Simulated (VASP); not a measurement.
Write the native input for VASP 6.6.1 that does the following.

```
Task                   : single point
Functional             : r2SCAN
Potentials or basis    : VASP PAW PBE potentials, release 64 (In_d, P)
Cutoff                 : 550 eV
k mesh                 : 12 × 12 × 12
Occupations            : fermi-dirac, width 0.08 eV
Spin                   : no spin polarisation
Dipole correction      : no
Further INCAR settings : ALGO = Normal; EDIFF = 1e-06; NBANDS = 16
```

Crystal: InP (zincblende type).

```
In P
1.0
     0.00000    2.74191    2.74191
     2.74191    0.00000    2.74191
     2.74191    2.74191    0.00000
In P
1 1
Direct
  0.00000 0.00000 0.00000
  0.25000 0.25000 0.25000
```

The input as run:

POSCAR

```
InP
1.0
    0.0000000000      2.7419109109      2.7419109109
    2.7419109109      0.0000000000      2.7419109109
    2.7419109109      2.7419109109      0.0000000000
In P
1 1
Direct
    0.0000000000      0.0000000000      0.0000000000
    0.2500000000      0.2500000000      0.2500000000
```

INCAR.step1

```
PREC = Accurate
ENCUT = 550
ISMEAR = -1
SIGMA = 0.08
LREAL = F
LASPH = T
NELM = 120
NBANDS = 16
GGA = PE
ALGO = Normal
EDIFF = 1E-5
LWAVE = T
LCHARG = F
GGA_COMPAT = F
```

INCAR.step2

```
PREC = Accurate
ENCUT = 550
EDIFF = 1E-6
ISMEAR = -1
SIGMA = 0.08
LREAL = F
LASPH = T
NELM = 120
ALGO = Normal
ISIF = 2
LWAVE = F
LCHARG = T
METAGGA = R2SCAN
LMIXTAU = T
LELF = T
LVHAR = T
NBANDS = 16
ISTART = 1
GGA_COMPAT = F
```

KPOINTS

```
Automatic mesh
0
Gamma
  12 12 12
```

Potentials or basis: VASP PAW PBE potentials, release 64 (In_d, P).

The run is started by

```bash
$ cat potpaw_PBE.64/In_d/POTCAR potpaw_PBE.64/P/POTCAR > POTCAR
$ cp INCAR.step1 INCAR
$ mpirun -np 1 vasp_std > vasp.out
$ cp INCAR.step2 INCAR
$ mpirun -np 1 vasp_std > vasp.out
```

Results of the run:

```
Pressure               : 24.8 GPa
Band gap on the k mesh : 1.61 eV (least direct gap 2.28 eV)
```

Caveat: the cell stands under pressure; the PAW data sets were made with another functional, which shifts forces and pressure a little; spin-orbit coupling is left out, which moves the levels of the heavy elements.

It took 2.4 min on 1 thread of Intel Xeon 8481C, with other jobs on the host, peak memory 0.2 GiB.
